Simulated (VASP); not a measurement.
# ZrO2 (Fm-3m) in VASP: single point with LDA

Aim: the single point of ZrO2 with LDA.

All numbers are computed with VASP 6.6.1; they aren't measurements. Logs are shortened: lines on timing, memory, paths and dates and some standing lists are left out, and cuts for length are marked.

### Step 1. The cell of the first run

The structure is cubic, space group Fm-3m (No. 225). The conventional cell has a = 5.070 Å, b = 5.070 Å, c = 5.070 Å, α = 90.00°, β = 90.00°, γ = 90.00°. Zr (site symmetry m-3m) has 8 O at 2.20 Å within 2.9 Å. O (site symmetry -43m) has 4 Zr at 2.20 Å and 6 O at 2.54 Å within 2.9 Å.

### Step 2. Single point, LDA

Contents of INCAR:

```
PREC = Accurate
ENCUT = 600
EDIFF = 1E-6
ISMEAR = 0
SIGMA = 0.01
LREAL = False
LASPH = True
NELM = 120
ALGO = Normal
ISIF = 2
LWAVE = False
LCHARG = False
NBANDS = 19
GGA_COMPAT = False
```

Contents of KPOINTS:

```
Automatic mesh
0
Gamma
  4 4 4
```

Contents of POSCAR:

```
ZrO2
1.0
    0.0000000000      2.5350000000      2.5350000000
    2.5350000000      0.0000000000      2.5350000000
    2.5350000000      2.5350000000      0.0000000000
Zr O
1 2
Direct
    0.0000000000      0.0000000000      0.0000000000
    0.2500000000      0.2500000000      0.2500000000
    0.7500000000      0.7500000000      0.7500000000
```

Potentials or basis: VASP PAW LDA potentials, release 64 (Zr_sv, O).

The run is started by

```sh
$ cat potpaw_LDA.64/Zr_sv/POTCAR potpaw_LDA.64/O/POTCAR > POTCAR
$ mpirun -np 1 vasp_std > vasp.out
```

OUTCAR:

```text
PREC = Accurate
   ENCUT = 600
   EDIFF = 1E-6
   ISMEAR = 0
   LREAL = False
   LASPH = True
   NELM = 120
   ISIF = 2

 ion  position               nearest neighbor table
   1  0.000  0.000  0.000-   3 2.20   3 2.20   3 2.20   2 2.20   3 2.20   2 2.20   2 2.20   2 2.20

   2  0.250  0.250  0.250-   1 2.20   1 2.20   1 2.20   1 2.20
   3  0.750  0.750  0.750-   1 2.20   1 2.20   1 2.20   1 2.20

  LATTYP: Found a face centered cubic cell.
 ALAT       =     5.0700000000

  Lattice vectors:

 A1 = (   0.0000000000,   2.5350000000,   2.5350000000)
 A2 = (   2.5350000000,   0.0000000000,   2.5350000000)
 A3 = (   2.5350000000,   2.5350000000,   0.0000000000)

Analysis of symmetry for initial positions (statically):
=====================================================================
 Subroutine PRICEL returns:
 Original cell was already a primitive cell.

 Routine SETGRP: Setting up the symmetry group for a
 face centered cubic supercell.

 Subroutine GETGRP returns: Found 48 space group operations
 (whereof 48 operations were pure point group operations)
 out of a pool of 48 trial point group operations.

The static configuration has the point symmetry O_h .

Analysis of symmetry for dynamics (positions and initial velocities):
=====================================================================
 Subroutine PRICEL returns:
 Original cell was already a primitive cell.

 Routine SETGRP: Setting up the symmetry group for a
 face centered cubic supercell.

 Subroutine GETGRP returns: Found 48 space group operations
 (whereof 48 operations were pure point group operations)
 out of a pool of 48 trial point group operations.

The dynamic configuration has the point symmetry O_h .

 Subroutine INISYM returns: Found 48 space group operations
 (whereof 48 operations are pure point group operations),
 and found     1 'primitive' translations

----------------------------------------------------------------------------------------

                                     Primitive cell

  volume of cell :      32.5810

  direct lattice vectors                    reciprocal lattice vectors
     0.000000000  2.535000000  2.535000000    -0.197238659  0.197238659  0.197238659
     2.535000000  0.000000000  2.535000000     0.197238659 -0.197238659  0.197238659
     2.535000000  2.535000000  0.000000000     0.197238659  0.197238659 -0.197238659

  length of vectors
     3.585031381  3.585031381  3.585031381     0.341627378  0.341627378  0.341627378

  position of ions in fractional coordinates (direct lattice)
     0.000000000  0.000000000  0.000000000
     0.250000000  0.250000000  0.250000000
     0.750000000  0.750000000  0.750000000

  ion indices of the primitive-cell ions
   primitive index   ion index
                 1           1
                 2           2
                 3           3

----------------------------------------------------------------------------------------

 KPOINTS: Automatic mesh

Automatic generation of k-mesh.
 Grid dimensions read from file:
 generate k-points for:    4    4    4

 Generating k-lattice:

  Cartesian coordinates                     Fractional coordinates (reciprocal lattice)
    -0.049309665  0.049309665  0.049309665     0.250000000  0.000000000  0.000000000
     0.049309665 -0.049309665  0.049309665     0.000000000  0.250000000  0.000000000
     0.049309665  0.049309665 -0.049309665     0.000000000  0.000000000  0.250000000

  Length of vectors
     0.085406845  0.085406845  0.085406845

  Shift w.r.t. Gamma in fractional coordinates (k-lattice)
     0.000000000  0.000000000  0.000000000

 Subroutine IBZKPT returns following result:
 ===========================================

 Found      8 irreducible k-points:

 Following reciprocal coordinates:
            Coordinates               Weight
  0.000000  0.000000  0.000000      1.000000
  0.250000  0.000000  0.000000      8.000000
  0.500000  0.000000  0.000000      4.000000
  0.250000  0.250000  0.000000      6.000000
  0.500000  0.250000  0.000000     24.000000
 -0.250000  0.250000  0.000000     12.000000
  0.500000  0.500000  0.000000      3.000000
 -0.250000  0.500000  0.250000      6.000000
   k-points           NKPTS =      8   k-points in BZ     NKDIM =      8   number of bands    NBANDS=     19
   number of dos      NEDOS =    301   number of ions     NIONS =      3
   total plane-waves  NPLWV =  27000
   dimension x,y,z NGX =    30 NGY =   30 NGZ =   30
   dimension x,y,z NGXF=    60 NGYF=   60 NGZF=   60
   ions per type =               1   2
   NGX,Y,Z   is equivalent  to a cutoff of  13.91, 13.91, 13.91 a.u.
   NGXF,Y,Z  is equivalent  to a cutoff of  27.82, 27.82, 27.82 a.u.
 SYSTEM =  unknown system
   PREC   = accura    normal or accurate (medium, high low for compatibility)
   ISTART =      0    job   : 0-new  1-cont  2-samecut
   ICHARG =      2    charge: 1-file 2-atom 10-const
   ISPIN  =      1    spin polarized calculation?
   LNONCOLLINEAR =      F non collinear calculations
   LSORBIT =      F    spin-orbit coupling
   LASPH  =      T    aspherical Exc in radial PAW
   ENCUT  =  600.0 eV  44.10 Ry    6.64 a.u.   7.16  7.16  7.16*2*pi/ulx,y,z
   NELM   =    120;   NELMIN=  2; NELMDL= -5     # of ELM steps
   EDIFF  = 0.1E-05   stopping-criterion for ELM
   LREAL  =      F    real-space projection
   EDIFFG = 0.1E-04   stopping-criterion for IOM
   NSW    =      0    number of steps for IOM
   IBRION =     -1    ionic relax: 0-MD 1-quasi-New 2-CG
   NFREE  =      0    steps in history (QN), initial steepest desc. (CG)
   ISIF   =      2    stress and relaxation
   ISYM   =      2    0-nonsym 1-usesym 2-fastsym
   POTIM  = 0.5000    time-step for ionic-motion
   TEBEG  =    0.0;   TEEND  =   0.0 temperature during run
   PSTRESS=    0.0 pullay stress
   NELECT =      24.0000    total number of electrons
   NUPDOWN=      -1.0000    fix difference up-down
   EMIN   =  10.00;   EMAX   =-10.00  energy-range for DOS
   EFERMI =   0.00;   METHOD = LEGACY
   ISMEAR =     0;   SIGMA  =   0.01  broadening in eV -4-tet -1-fermi 0-gaus
   EFERMI_NEDOS =   21; number of points for ismear=-14 and -15
   IALGO  =     38    algorithm
   IMIX   =      4    mixing-type and parameters
     AMIX     =   0.40;   BMIX     =  1.00
     AMIX_MAG =   1.60;   BMIX_MAG =  1.00
  volume/ion in A,a.u.               =      10.86        73.29
  Fermi-wavevector in a.u.,A,eV,Ry     =   1.478509  2.793977 29.742181  2.185989
  Thomas-Fermi vector in A             =   2.592781
   LORBIT       =      0    0 simple, 1 ext, 2 COOP (PROOUT), +10 PAW based schemes
   GGA     = CA    functional components
   LHFCALC =     F    Hartree Fock is set to
   AEXX    =    0.0000 exact exchange contribution
   IVDW    =     0    specifies the selected vdW correction
   LEPSILON=     F    determine dielectric tensor
   LRPA    =     F    only Hartree local field effects (RPA)
 non-spin polarized calculation
 Gauss-broadening in eV      SIGMA  =   0.01
  energy-cutoff  :      600.00
  volume of cell :       32.58
 maximum number of plane-waves:      1106
 NGX is ok and might be reduce to    30
   NGX = 15   NGY = 15   NGZ = 15

 number of electron      23.9999996 magnetization

 Free energy of the ion-electron system (eV)
  ---------------------------------------------------
  ext. energy  EPLUGINS =         0.00000000
  ---------------------------------------------------
  free energy    TOTEN  =       -31.35971015 eV

  energy without entropy =      -31.35971015  energy(sigma->0) =      -31.35971015

 E-fermi :   7.2880     XC(G=0): -12.3384

 val. band max:        7.0750912242   @ k =   0.5000   0.5000   0.0000
 cond. band min:      10.3379110546   @ k =   0.0000   0.0000   0.0000
 fundamental gap:      3.2628198304
 Fermi energy:         7.2880331040

 k-point     1 :       0.0000    0.0000    0.0000
  band No.  band energies     occupation
      1     -40.6053      2.00000
      2     -18.5936      2.00000
      3     -18.5936      2.00000
      4     -18.5936      2.00000
      5     -10.9067      2.00000
      6      -8.1918      2.00000
[... 11 lines left out ...]
     18      16.6114      0.00000
     19      21.2374      0.00000

 k-point     2 :       0.2500    0.0000    0.0000
  band No.  band energies     occupation
      1     -40.5792      2.00000
      2     -18.9874      2.00000
      3     -18.6322      2.00000
      4     -18.6322      2.00000
      5     -10.1814      2.00000
      6      -8.6601      2.00000
[... 11 lines left out ...]
     18      16.1552      0.00000
     19      20.2989      0.00000

 k-point     3 :       0.5000    0.0000    0.0000
  band No.  band energies     occupation
      1     -40.5530      2.00000
      2     -19.3330      2.00000
      3     -18.6701      2.00000
      4     -18.6701      2.00000
      5      -9.9023      2.00000
      6      -8.5541      2.00000
[... 11 lines left out ...]
     18      15.8612      0.00000
     19      21.0201      0.00000

 k-point     4 :       0.2500    0.2500    0.0000
  band No.  band energies     occupation
      1     -40.5706      2.00000
      2     -19.0243      2.00000
      3     -18.6901      2.00000
      4     -18.6901      2.00000
      5      -9.8203      2.00000
      6      -8.9142      2.00000
[... 11 lines left out ...]
     18      15.5662      0.00000
     19      21.5005      0.00000

 k-point     5 :       0.5000    0.2500    0.0000
  band No.  band energies     occupation
      1     -40.5445      2.00000
      2     -19.2379      2.00000
      3     -18.8721      2.00000
      4     -18.7280      2.00000
      5      -9.3895      2.00000
      6      -8.8979      2.00000
[... 11 lines left out ...]
     18      17.8496      0.00000
     19      21.5829      0.00000

 k-point     6 :      -0.2500    0.2500    0.0000
  band No.  band energies     occupation
      1     -40.5531      2.00000
      2     -19.1295      2.00000
      3     -18.9003      2.00000
      4     -18.6707      2.00000
      5      -9.4639      2.00000
      6      -8.9779      2.00000
[... 11 lines left out ...]
     18      17.6091      0.00000
     19      21.3853      0.00000

 k-point     7 :       0.5000    0.5000    0.0000
  band No.  band energies     occupation
      1     -40.5358      2.00000
      2     -19.3881      2.00000
      3     -18.7850      2.00000
      4     -18.7850      2.00000
      5      -9.4946      2.00000
      6      -8.6387      2.00000
[... 11 lines left out ...]
     18      20.4798      0.00000
     19      20.6487      0.00000

 k-point     8 :      -0.2500    0.5000    0.2500
  band No.  band energies     occupation
      1     -40.5358      2.00000
      2     -19.1003      2.00000
      3     -19.1003      2.00000
      4     -18.7896      2.00000
      5      -9.0483      2.00000
      6      -9.0483      2.00000
[... 11 lines left out ...]
     18      19.2678      0.00000
     19      22.9207      0.00000

------------------------ aborting loop because EDIFF is reached ----------------------------------------

  FORCE on cell =-STRESS in cart. coord.  units (eV):
  Direction    XX          YY          ZZ          XY          YZ          ZX
  --------------------------------------------------------------------------------------
  -------------------------------------------------------------------------------------
  Total       -1.2509806     -1.2509806     -1.2509806      0.0000000      0.0000000     -0.0000000
  in kB      -61.5172982    -61.5172982    -61.5172982      0.0000000      0.0000000     -0.0000000
  external PRESSURE =     -61.5172982 kB  Pullay stress =       0.0000000 kB

 VOLUME and BASIS-vectors are now :
 -----------------------------------------------------------------------------
  energy-cutoff  :      600.00
  volume of cell :       32.58
      direct lattice vectors                 reciprocal lattice vectors
     0.000000000  2.535000000  2.535000000    -0.197238659  0.197238659  0.197238659
     2.535000000  0.000000000  2.535000000     0.197238659 -0.197238659  0.197238659
     2.535000000  2.535000000  0.000000000     0.197238659  0.197238659 -0.197238659

 POSITION                                       TOTAL-FORCE (eV/Angst)
 -----------------------------------------------------------------------------------
      0.00000      0.00000      0.00000         0.000000      0.000000      0.000000
      1.26750      1.26750      1.26750        -0.000000     -0.000000     -0.000000
      3.80250      3.80250      3.80250         0.000000      0.000000      0.000000
 -----------------------------------------------------------------------------------
    total drift:                                0.000000     -0.000000      0.000000

  FREE ENERGIE OF THE ION-ELECTRON SYSTEM (eV)
  ---------------------------------------------------
  free  energy   TOTEN  =       -31.3597101485 eV

  energy  without entropy=      -31.3597101485  energy(sigma->0) =      -31.35971015
```

It took 11 s on 1 thread of Intel Xeon Platinum 8375C at 2.90GHz (Ice Lake), shared host; peak memory 0.14 GiB.

What came out:

```yaml
Free_energy: -31.3597 eV
Pressure: -6.2 GPa
Band_gap_on_the_k_mesh: 3.26 eV (least direct gap 3.70 eV)
```

Caveat: the k points lie up to 0.54 Å⁻¹ apart. A k mesh can miss the band edges.
